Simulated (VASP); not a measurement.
Here is a VASP 6.6.1 calculation.

File POSCAR:

```
AsP
1.0
    3.4334971633      0.0000000000      0.0000000000
   -1.7167485816      2.9734957673      0.0000000000
    0.0000000000      0.0000000000     26.2827734898
P As
1 1
Direct
    0.3333333333      0.6666666667      0.3223085358
    0.6666666667      0.3333333333      0.3717349125
```

INCAR.step1

```
  PREC = Accurate
  ENCUT = 440
  ISMEAR = -1
  SIGMA = 0.02
  LREAL = False
  LASPH = True
  NELM = 120
  LDIPOL = True
  IDIPOL = 3
  DIPOL = 0.5 0.5 0.347
  NBANDS = 12
  GGA = PE
  ALGO = Normal
  EDIFF = 1E-5
  LWAVE = True
  LCHARG = False
  GGA_COMPAT = False
  NELMDL = -8
```

The input INCAR.step2:

```
  PREC = Accurate
  ENCUT = 440
  EDIFF = 1E-6
  ISMEAR = -1
  SIGMA = 0.02
  LREAL = False
  LASPH = True
  NELM = 120
  ALGO = Normal
  ISIF = 2
  LWAVE = False
  LCHARG = False
  LDIPOL = True
  IDIPOL = 3
  DIPOL = 0.5 0.5 0.347
  METAGGA = R2SCAN
  LMIXTAU = True
  NBANDS = 12
  ISTART = 1
  GGA_COMPAT = False
```

Contents of KPOINTS:

```
Automatic mesh
0
Gamma
  12 12 1
```

Potentials or basis: VASP PAW PBE potentials, release 64 (P, As).

Run with:

```console
$ cat potpaw_PBE.64/P/POTCAR potpaw_PBE.64/As/POTCAR > POTCAR
$ cp INCAR.step1 INCAR
$ mpirun -np 1 vasp_std > vasp.out
$ cp INCAR.step2 INCAR
$ mpirun -np 1 vasp_std > vasp.out
```

(1) Estimate the band gap on the k mesh.

(2) Estimate the largest force.

## Answers

(1) 2.22 eV (least direct gap 2.49 eV).

(2) 0.009 eV/Å.

Caveat: the PAW data sets were made with another functional, which shifts forces and pressure a little.

Timing: the r2SCAN single point behind this (2 atoms in its input) took 3.6 min (wall time) on one MPI rank of Intel Xeon 8481C. The host was shared, so the time is rough.
